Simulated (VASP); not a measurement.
**CdS: single point with r2SCAN**

Crystal: CdS.

```
Cd S
1.0
     0.00000    3.05678    3.05678
     3.05678    0.00000    3.05678
     3.05678    3.05678    0.00000
Cd S
1 1
Direct
  0.00000 0.00000 0.00000
  0.25000 0.25000 0.25000
```

This cell differs from its parent crystal: strain +4.0%.

| Property | Result |
| --- | --- |
| Program | VASP 6.6.1 |
| Task | single point |
| Functional | r2SCAN |
| Potentials or basis | VASP PAW PBE potentials, release 64 (Cd, S) |
| Cutoff | 520 eV |
| k mesh | 8 × 8 × 8 |
| Occupations | fermi-dirac, width 0.02 eV |
| Spin | non-collinear spin, zero start, spin-orbit coupling |
| Starting moments | [[0.0, 0.0, 0.0], [0.0, 0.0, 0.0]] μB |

```yaml
Pressure: -5.3 GPa
Net_moment: 0.00 μB per cell
Valence_electrons_inside_the_program's_atomic_spheres: Cd 10.21; S 3.69
```

Moments on the atoms (μB; x, y, z):
```
Cd  0.00 0.00 0.00
S   0.00 0.00 0.00
```

Wall time 12 min on 1 thread of Intel(R) Xeon(R) 6975P-C (Granite Rapids), with other jobs on the host, peak memory 0.44 GiB.

Caveat: the cell differs from its parent crystal (strain +4.0%); the cell stands under tension; the structure was generated, so it needn't be the stable form of CdS; the PAW data sets were made with another functional, which shifts forces and pressure a little.
